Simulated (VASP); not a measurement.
Here is a VASP 6.6.1 calculation.

POSCAR

```
SnSe
1.0
    4.2860912136      0.0000000000      0.0000000000
    0.0000000000      4.2860912136      0.0000000000
    0.0000000000      0.0000000000     10.9898720389
Sn Se
2 2
Direct
    0.5000000000      0.0000000000      0.3713950958
    0.0000000000      0.5000000000      0.6286049042
    0.5000000000      0.0000000000      0.6150885966
    0.0000000000      0.5000000000      0.3849114034
```

The input INCAR.step1:

```
SYSTEM = SnSe
PREC = Accurate
ENCUT = 550
ISMEAR = -1
SIGMA = 0.1
LREAL = .FALSE.
LASPH = .TRUE.
NELM = 120
NBANDS = 28
GGA = PE
ALGO = Normal
EDIFF = 1E-5
LWAVE = .TRUE.
LCHARG = .FALSE.
GGA_COMPAT = .FALSE.
```

INCAR.step2

```
SYSTEM = SnSe
PREC = Accurate
ENCUT = 550
EDIFF = 1E-6
ISMEAR = -1
SIGMA = 0.1
LREAL = .FALSE.
LASPH = .TRUE.
NELM = 120
ALGO = Normal
ISIF = 2
LWAVE = .FALSE.
LCHARG = .FALSE.
METAGGA = R2SCAN
LMIXTAU = .TRUE.
NBANDS = 28
ISTART = 1
GGA_COMPAT = .FALSE.
```

File KPOINTS:

```
Automatic mesh
0
G
  6 6 2
  0 0 0
```

Potentials or basis: VASP PAW PBE potentials, release 64 (Sn_d, Se).

The run is started by

```bash
$ cat potpaw_PBE.64/Sn_d/POTCAR potpaw_PBE.64/Se/POTCAR > POTCAR
$ cp INCAR.step1 INCAR
$ mpirun -np 1 vasp_std > vasp.out
$ cp INCAR.step2 INCAR
$ mpirun -np 1 vasp_std > vasp.out
```

(1) Estimate the largest force.

(2) Estimate the band gap on the k mesh.

## Answers

(1) 0.013 eV/Å.

(2) 1.76 eV (least direct gap 1.77 eV).

Caveat: there is no dipole correction, which matters where the two faces differ; the PAW data sets were made with another functional, which shifts forces and pressure a little; spin-orbit coupling is left out, which moves the levels of the heavy elements.

The r2SCAN single point behind this (4 atoms in its input) needed 7.2 min (wall time) on one MPI rank of Intel Xeon (Emerald Rapids). The host was shared, so the time is rough.
